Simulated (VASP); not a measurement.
# Ce2O (antifluorite type) (Fm-3m) in VASP: further runs

The runs below take Ce2O (antifluorite type) through single point, with PBE.

Everything below comes from runs of VASP 6.6.1. Logs are shortened: lines on timing, memory, paths and dates and some standing lists are left out, and cuts for length are marked.

## (1) The cell of the first run

It takes space group Fm-3m (No. 225, cubic). The conventional cell has a = 5.953 Å, b = 5.953 Å, c = 5.953 Å, α = 90.00°, β = 90.00°, γ = 90.00°. Within 3.4 Å of Ce (site symmetry -43m) lie 4 O at 2.58 Å and 6 Ce at 2.98 Å. Within 3.4 Å of O (site symmetry m-3m) lie 8 Ce at 2.58 Å.

## (2) Single point, PBE

Contents of INCAR:

```
SYSTEM = Ce2O
  PREC = Accurate
  ENCUT = 520
  EDIFF = 1E-6
  ISMEAR = -1
  SIGMA = 0.06122561905347299
  LREAL = .FALSE.
  LASPH = .TRUE.
  NELM = 100
  ALGO = Normal
  ISIF = 2
  LWAVE = .FALSE.
  LCHARG = .FALSE.
  GGA = PE
  NBANDS = 22
```

Contents of KPOINTS:

```
Automatic mesh
0
G
  16 16 16
  0 0 0
```

Contents of POSCAR:

```
Ce2O
1.0
    0.0000000000      2.9763249970      2.9763249970
    2.9763249970      0.0000000000      2.9763249970
    2.9763249970      2.9763249970      0.0000000000
Ce O
2 1
Direct
    0.2500000000      0.2500000000      0.2500000000
    0.7500000000      0.7500000000      0.7500000000
    0.0000000000      0.0000000000      0.0000000000
```

Potentials or basis: VASP PAW PBE potentials, release 64 (Ce, O).

Started as:

```console
$ cat potpaw_PBE.64/Ce/POTCAR potpaw_PBE.64/O/POTCAR > POTCAR
$ mpirun -np 1 vasp_std > vasp.out
```

OUTCAR:

```text
SYSTEM = Ce2O
   PREC = Accurate
   ENCUT = 520
   EDIFF = 1E-6
   ISMEAR = -1
   LREAL = .FALSE.
   LASPH = .TRUE.
   NELM = 100
   ISIF = 2
   GGA = PE

 ion  position               nearest neighbor table
   1  0.250  0.250  0.250-   2 2.98   2 2.98   2 2.98   2 2.98   2 2.98   2 2.98
   2  0.750  0.750  0.750-   1 2.98   1 2.98   1 2.98   1 2.98   1 2.98   1 2.98
   3  0.000  0.000  0.000-

  LATTYP: Found a face centered cubic cell.
 ALAT       =     5.9526499940

  Lattice vectors:

 A1 = (   0.0000000000,   2.9763249970,   2.9763249970)
 A2 = (   2.9763249970,   0.0000000000,   2.9763249970)
 A3 = (   2.9763249970,   2.9763249970,   0.0000000000)

Analysis of symmetry for initial positions (statically):
=====================================================================
 Subroutine PRICEL returns:
 Original cell was already a primitive cell.

 Routine SETGRP: Setting up the symmetry group for a
 face centered cubic supercell.

 Subroutine GETGRP returns: Found 48 space group operations
 (whereof 48 operations were pure point group operations)
 out of a pool of 48 trial point group operations.

The static configuration has the point symmetry O_h .

Analysis of symmetry for dynamics (positions and initial velocities):
=====================================================================
 Subroutine PRICEL returns:
 Original cell was already a primitive cell.

 Routine SETGRP: Setting up the symmetry group for a
 face centered cubic supercell.

 Subroutine GETGRP returns: Found 48 space group operations
 (whereof 48 operations were pure point group operations)
 out of a pool of 48 trial point group operations.

The dynamic configuration has the point symmetry O_h .

 Subroutine INISYM returns: Found 48 space group operations
 (whereof 48 operations are pure point group operations),
 and found     1 'primitive' translations

----------------------------------------------------------------------------------------

                                     Primitive cell

  volume of cell :      52.7316

  direct lattice vectors                    reciprocal lattice vectors
     0.000000000  2.976324997  2.976324997    -0.167992407  0.167992407  0.167992407
     2.976324997  0.000000000  2.976324997     0.167992407 -0.167992407  0.167992407
     2.976324997  2.976324997  0.000000000     0.167992407  0.167992407 -0.167992407

  length of vectors
     4.209159177  4.209159177  4.209159177     0.290971384  0.290971384  0.290971384

  position of ions in fractional coordinates (direct lattice)
     0.250000000  0.250000000  0.250000000
     0.750000000  0.750000000  0.750000000
     0.000000000  0.000000000  0.000000000

  ion indices of the primitive-cell ions
   primitive index   ion index
                 1           1
                 2           2
                 3           3

----------------------------------------------------------------------------------------

 KPOINTS: Automatic mesh

Automatic generation of k-mesh.
 Grid dimensions read from file:
 generate k-points for:   16   16   16

 Generating k-lattice:

  Cartesian coordinates                     Fractional coordinates (reciprocal lattice)
    -0.010499525  0.010499525  0.010499525     0.062500000  0.000000000  0.000000000
     0.010499525 -0.010499525  0.010499525     0.000000000  0.062500000  0.000000000
     0.010499525  0.010499525 -0.010499525     0.000000000  0.000000000  0.062500000

  Length of vectors
     0.018185712  0.018185712  0.018185712

  Shift w.r.t. Gamma in fractional coordinates (k-lattice)
     0.000000000  0.000000000  0.000000000

 Subroutine IBZKPT returns following result:
 ===========================================

 Found    145 irreducible k-points:

 Following reciprocal coordinates:
            Coordinates               Weight
  0.000000  0.000000  0.000000      1.000000
  0.062500  0.000000  0.000000      8.000000
  0.125000  0.000000  0.000000      8.000000
  0.187500  0.000000  0.000000      8.000000
  0.250000  0.000000  0.000000      8.000000
  0.312500  0.000000  0.000000      8.000000
[... 16 lines left out ...]
 -0.125000  0.062500  0.000000     24.000000
 -0.062500  0.062500  0.000000     12.000000
 [... further k-points ...]
   k-points           NKPTS =    145   k-points in BZ     NKDIM =    145   number of bands    NBANDS=     22
   number of dos      NEDOS =    301   number of ions     NIONS =      3
   total plane-waves  NPLWV =  32768
   dimension x,y,z NGX =    32 NGY =   32 NGZ =   32
   dimension x,y,z NGXF=    64 NGYF=   64 NGZF=   64
   ions per type =               2   1
   NGX,Y,Z   is equivalent  to a cutoff of  12.64, 12.64, 12.64 a.u.
   NGXF,Y,Z  is equivalent  to a cutoff of  25.28, 25.28, 25.28 a.u.
 SYSTEM =  Ce2O
   PREC   = accura    normal or accurate (medium, high low for compatibility)
   ISTART =      0    job   : 0-new  1-cont  2-samecut
   ICHARG =      2    charge: 1-file 2-atom 10-const
   ISPIN  =      1    spin polarized calculation?
   LNONCOLLINEAR =      F non collinear calculations
   LSORBIT =      F    spin-orbit coupling
   LASPH  =      T    aspherical Exc in radial PAW
   ENCUT  =  520.0 eV  38.22 Ry    6.18 a.u.   7.83  7.83  7.83*2*pi/ulx,y,z
   NELM   =    100;   NELMIN=  2; NELMDL= -5     # of ELM steps
   EDIFF  = 0.1E-05   stopping-criterion for ELM
   LREAL  =      F    real-space projection
   EDIFFG = 0.1E-04   stopping-criterion for IOM
   NSW    =      0    number of steps for IOM
   IBRION =     -1    ionic relax: 0-MD 1-quasi-New 2-CG
   NFREE  =      0    steps in history (QN), initial steepest desc. (CG)
   ISIF   =      2    stress and relaxation
   ISYM   =      2    0-nonsym 1-usesym 2-fastsym
   POTIM  = 0.5000    time-step for ionic-motion
   TEBEG  =    0.0;   TEEND  =   0.0 temperature during run
   PSTRESS=    0.0 pullay stress
   NELECT =      30.0000    total number of electrons
   NUPDOWN=      -1.0000    fix difference up-down
   EMIN   =  10.00;   EMAX   =-10.00  energy-range for DOS
   EFERMI =   0.00;   METHOD = LEGACY
   ISMEAR =    -1;   SIGMA  =   0.06  broadening in eV -4-tet -1-fermi 0-gaus
   EFERMI_NEDOS =   21; number of points for ismear=-14 and -15
   IALGO  =     38    algorithm
   IMIX   =      4    mixing-type and parameters
     AMIX     =   0.40;   BMIX     =  1.00
     AMIX_MAG =   1.60;   BMIX_MAG =  1.00
  volume/ion in A,a.u.               =      17.58       118.62
  Fermi-wavevector in a.u.,A,eV,Ry     =   1.356516  2.563443 25.036563  1.840135
  Thomas-Fermi vector in A             =   2.483512
   LORBIT       =      0    0 simple, 1 ext, 2 COOP (PROOUT), +10 PAW based schemes
   GGA     = PE    functional components
   LHFCALC =     F    Hartree Fock is set to
   AEXX    =    0.0000 exact exchange contribution
   IVDW    =     0    specifies the selected vdW correction
   LEPSILON=     F    determine dielectric tensor
   LRPA    =     F    only Hartree local field effects (RPA)
 non-spin polarized calculation
  energy-cutoff  :      520.00
  volume of cell :       52.73
 maximum number of plane-waves:      1435
   NGX = 15   NGY = 15   NGZ = 15

 number of electron      30.0000000 magnetization

 Free energy of the ion-electron system (eV)
  ---------------------------------------------------
  ext. energy  EPLUGINS =         0.00000000
  ---------------------------------------------------
  free energy    TOTEN  =       -20.43717562 eV

  energy without entropy =      -20.34414100  energy(sigma->0) =      -20.39065831

 E-fermi :  10.8794     XC(G=0): -11.9756

 val. band max:       10.8742225655   @ k =   0.4375   0.1250   0.0000
 cond. band min:      10.8804528928   @ k =  -0.2500   0.2500   0.0000
 fundamental gap:      0.0062303273
 Fermi energy:        10.8793796558

 k-point     1 :       0.0000    0.0000    0.0000
  band No.  band energies     occupation
      1     -24.5779      2.00000
      2     -22.8690      2.00000
      3      -8.7670      2.00000
      4      -7.7919      2.00000
      5      -7.7919      2.00000
      6      -7.7919      2.00000
[... 14 lines left out ...]
     21      11.4531      0.00017
     22      11.6212      0.00001

 k-point     2 :       0.0625    0.0000    0.0000
  band No.  band energies     occupation
      1     -24.5620      2.00000
      2     -22.8863      2.00000
      3      -8.8123      2.00000
      4      -7.7832      2.00000
      5      -7.7780      2.00000
      6      -7.7780      2.00000
[... 14 lines left out ...]
     21      11.4475      0.00019
     22      11.6220      0.00001

 k-point     3 :       0.1250    0.0000    0.0000
  band No.  band energies     occupation
      1     -24.5146      2.00000
      2     -22.9365      2.00000
      3      -8.9448      2.00000
      4      -7.7408      2.00000
      5      -7.7358      2.00000
      6      -7.7358      2.00000
[... 14 lines left out ...]
     21      11.4663      0.00014
     22      11.6196      0.00001

 k-point     4 :       0.1875    0.0000    0.0000
  band No.  band energies     occupation
      1     -24.4377      2.00000
      2     -23.0177      2.00000
      3      -9.1438      2.00000
      4      -7.6651      2.00000
      5      -7.6651      2.00000
      6      -7.6455      2.00000
[... 14 lines left out ...]
     21      11.5046      0.00007
     22      11.6138      0.00001

 k-point     5 :       0.2500    0.0000    0.0000
  band No.  band energies     occupation
      1     -24.3340      2.00000
      2     -23.1264      2.00000
      3      -9.3691      2.00000
      4      -7.5655      2.00000
      5      -7.5655      2.00000
      6      -7.5027      2.00000
[... 417 lines left out ...]
 k-point    22 :      -0.1875    0.0625    0.0000
  band No.  band energies     occupation
      1     -24.3938      2.00000
      2     -23.0627      2.00000
      3      -9.2610      2.00000
      4      -7.8302      2.00000
      5      -7.5180      2.00000
      6      -7.4859      2.00000
[... 14 lines left out ...]
     21      11.5352      0.00004
     22      11.5785      0.00002

 k-point    23 :      -0.1250    0.0625    0.0000
  band No.  band energies     occupation
      1     -24.4789      2.00000
      2     -22.9737      2.00000
      3      -9.0468      2.00000
      4      -7.8582      2.00000
      5      -7.6415      2.00000
      6      -7.6091      2.00000
[... 14 lines left out ...]
     21      11.4922      0.00009
     22      11.5943      0.00002

 k-point    24 :      -0.0625    0.0625    0.0000
  band No.  band energies     occupation
      1     -24.5357      2.00000
      2     -22.9139      2.00000
      3      -8.8874      2.00000
      4      -7.8411      2.00000
      5      -7.7252      2.00000
      6      -7.7068      2.00000
[... 14 lines left out ...]
     21      11.4568      0.00016
     22      11.6092      0.00001

 [... further k-points ...]

------------------------ aborting loop because EDIFF is reached ----------------------------------------

  FORCE on cell =-STRESS in cart. coord.  units (eV):
  Direction    XX          YY          ZZ          XY          YZ          ZX
  --------------------------------------------------------------------------------------
  -------------------------------------------------------------------------------------
  Total        2.1174287      2.1174287      2.1174287      0.0000000     -0.0000000      0.0000000
  in kB       64.3351516     64.3351516     64.3351516      0.0000000     -0.0000000      0.0000000
  external PRESSURE =      64.3351516 kB  Pullay stress =       0.0000000 kB

 VOLUME and BASIS-vectors are now :
 -----------------------------------------------------------------------------
  energy-cutoff  :      520.00
  volume of cell :       52.73
      direct lattice vectors                 reciprocal lattice vectors
     0.000000000  2.976324997  2.976324997    -0.167992407  0.167992407  0.167992407
     2.976324997  0.000000000  2.976324997     0.167992407 -0.167992407  0.167992407
     2.976324997  2.976324997  0.000000000     0.167992407  0.167992407 -0.167992407

 POSITION                                       TOTAL-FORCE (eV/Angst)
 -----------------------------------------------------------------------------------
      1.48816      1.48816      1.48816         0.000000     -0.000000     -0.000000
      4.46449      4.46449      4.46449        -0.000000     -0.000000     -0.000000
      0.00000      0.00000      0.00000         0.000000      0.000000      0.000000
 -----------------------------------------------------------------------------------
    total drift:                                0.000000     -0.000000      0.000000

  FREE ENERGIE OF THE ION-ELECTRON SYSTEM (eV)
  ---------------------------------------------------
  free  energy   TOTEN  =       -20.4371756199 eV

  energy  without entropy=      -20.3441409974  energy(sigma->0) =      -20.39065831
```

Wall time 5.1 min (1 thread of AMD EPYC 7R43 (Zen 3), shared host); peak memory 0.27 GiB.

What came out:

```yaml
Free_energy: -20.4372 eV
Pressure: 6.4 GPa
Band_gap_on_the_k_mesh: zero (bands 15 and 16 overlap by 0.09 eV)
```

Caveat: the cell stands under pressure; spin-orbit coupling is left out, which moves the levels of the heavy elements; the run has no spin polarisation; semilocal functionals describe open f shells poorly, which spoils levels, moments and volumes.

## (3) Single point, PBE

This run uses another cell than the first one, of 17.95 Å³/atom.

Contents of INCAR:

```
ALGO     = Normal         # electronic algorithm
EDIFF    = 1E-6           # SCF threshold, eV
ENCUT    = 520            # plane-wave cutoff, eV
GGA      = PE             # functional
ISIF     = 2              # what is computed and relaxed
ISMEAR   = -1             # smearing method
LASPH    = True           # aspherical terms in the spheres
LCHARG   = False          # write CHGCAR
LREAL    = False          # projectors in reciprocal space
LWAVE    = False          # write WAVECAR
NBANDS   = 22             # bands
NELM     = 100            # most SCF steps
PREC     = Accurate       # precision mode
SIGMA    = 0.06122561905347299 # smearing width, eV
```

Contents of KPOINTS:

```
k-points
0
Gamma
  16 16 16
```

Contents of POSCAR:

```
Ce2O
1.0
    0.0000000000      2.9972857228      2.9972857228
    2.9972857228      0.0000000000      2.9972857228
    2.9972857228      2.9972857228      0.0000000000
Ce O
2 1
Direct
    0.2500000000      0.2500000000      0.2500000000
    0.7500000000      0.7500000000      0.7500000000
    0.0000000000      0.0000000000      0.0000000000
```

Potentials or basis: VASP PAW PBE potentials, release 64 (Ce, O).

Started as:

```console
$ cat potpaw_PBE.64/Ce/POTCAR potpaw_PBE.64/O/POTCAR > POTCAR
$ mpirun -np 1 vasp_std > vasp.out
```

Wall time 3.7 min (1 thread of AMD EPYC 7R43 (Zen 3), shared host); peak memory 0.28 GiB.

Results (log left out):

| Quantity | Value |
| --- | --- |
| Free energy | -20.4755 eV |
| Pressure | 4.0 GPa |
| Band gap on the k mesh | zero (bands 15 and 16 overlap by 0.09 eV) |

Levels at points of the mesh, in eV from the Fermi level:
```tsv
k point	band 11	band 12	band 13	band 14	band 15	band 16	band 17	band 18	band 19	band 20
(0.00, 0.00, 0.00)	-6.60	-6.60	-2.18	-2.18	-1.57	0.50	0.50	0.50	0.55	0.55
(0.50, 0.00, 0.00)	-5.59	-4.94	-1.16	-0.27	-0.27	0.31	0.31	0.31	0.31	0.51
(0.50, 0.50, 0.00)	-4.96	-4.96	-2.57	-0.95	-0.15	0.22	0.22	0.25	0.48	0.54
```

Caveat: the cell stands under pressure; spin-orbit coupling is left out, which moves the levels of the heavy elements; the run has no spin polarisation; semilocal functionals describe open f shells poorly, which spoils levels, moments and volumes. With open d or f shells a metallic result of PBE can be an artefact of self-interaction; +U or a hybrid may open a gap.

## (4) Single point, PBE

This run uses another cell than the first one, of 17.95 Å³/atom.

Contents of INCAR:

```
SYSTEM = Ce2O
  ALGO = Normal
  EDIFF = 1E-7
  ENCUT = 520
  GGA = PE
  ISIF = 2
  ISMEAR = -1
  LASPH = .TRUE.
  LCHARG = .FALSE.
  LREAL = .FALSE.
  LWAVE = .FALSE.
  NBANDS = 22
  NELM = 80
  PREC = Accurate
  SIGMA = 0.06122561905347299
```

Contents of KPOINTS:

```
k-points
0
G
  16 16 16
  0 0 0
```

POSCAR is that of step 3.

Started as:

```console
$ cat potpaw_PBE.64/Ce/POTCAR potpaw_PBE.64/O/POTCAR > POTCAR
$ mpirun -np 1 vasp_std > vasp.out
```

Run time: 4.9 min. Hardware: 1 thread of AMD EPYC 7R43 (Zen 3), shared host; peak memory 0.28 GiB.

It converged, with:

* Free energy: -20.4755 eV
* Pressure: 4.0 GPa
* Band gap on the k mesh: zero (bands 15 and 16 overlap by 0.09 eV)

Levels at points of the mesh, in eV from the Fermi level:
```csv
k point,band 11,band 12,band 13,band 14,band 15,band 16,band 17,band 18,band 19,band 20
"(0.00, 0.00, 0.00)",-6.60,-6.60,-2.18,-2.18,-1.58,0.50,0.50,0.50,0.55,0.55
"(0.50, 0.00, 0.00)",-5.59,-4.94,-1.16,-0.27,-0.27,0.31,0.31,0.31,0.31,0.51
"(0.50, 0.50, 0.00)",-4.96,-4.96,-2.57,-0.95,-0.15,0.22,0.22,0.25,0.48,0.54
```

Caveat: the cell stands under pressure; spin-orbit coupling is left out, which moves the levels of the heavy elements; the run has no spin polarisation; semilocal functionals describe open f shells poorly, which spoils levels, moments and volumes. Spin polarisation is off, so any magnetic state and its effect on volume and gap are missing.
